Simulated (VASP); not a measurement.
Set up this calculation in VASP 6.6.1, as the native input.

```
Task                   : single point
Functional             : LDA
Potentials or basis    : VASP PAW LDA potentials, release 64 (Al, Cu)
Cutoff                 : 520 eV
k mesh                 : 6 × 6 × 2
Occupations            : fermi-dirac, width 0.1 eV
Spin                   : no spin polarisation
Dipole correction      : no
Further INCAR settings : ALGO = Normal; EDIFF = 1e-07; NBANDS = 18
```

The structure of Al3Cu lies in POSCAR:

```
Al3Cu
1.0
    2.8297700000     -0.0172600000     -0.0083500000
   -0.0172600000      2.8114300000     -0.0392100000
   -0.0225700000     -0.1060300000      7.4778700000
Al Cu
3 1
Direct
    0.9728900000      0.0030600000      0.4956600000
    0.4523863913      0.4812212603      0.2103583757
    0.4852600000      0.4662400000      0.7828800000
    0.9996200000      0.9721600000      0.9988500000
```

The input as run:

INCAR

```
SYSTEM = Al3Cu
ALGO = Normal
EDIFF = 1E-7
ENCUT = 520
ISIF = 2
ISMEAR = -1
LASPH = .TRUE.
LCHARG = .FALSE.
LREAL = .FALSE.
LWAVE = .FALSE.
NBANDS = 18
NELM = 80
PREC = Accurate
SIGMA = 0.1
```

KPOINTS

```
k-points
0
G
  6 6 2
  0 0 0
```

Potentials or basis: VASP PAW LDA potentials, release 64 (Al, Cu).

Launch:

```sh
$ cat potpaw_LDA.64/Al/POTCAR potpaw_LDA.64/Cu/POTCAR > POTCAR
$ mpirun -np 1 vasp_std > vasp.out
```

It gave:

```yaml
Pressure: -3.1 GPa
Largest_force: 0.569 eV/Å
Band_gap_on_the_k_mesh: zero (band 10 reaches 12.72 eV, above the bottom of band 11 at 5.92 eV)
```

Caveat: the k points lie up to 0.42 Å⁻¹ apart.

Wall time 86 s on 1 thread of AMD EPYC 7R13, on a shared host, peak memory 0.15 GiB.
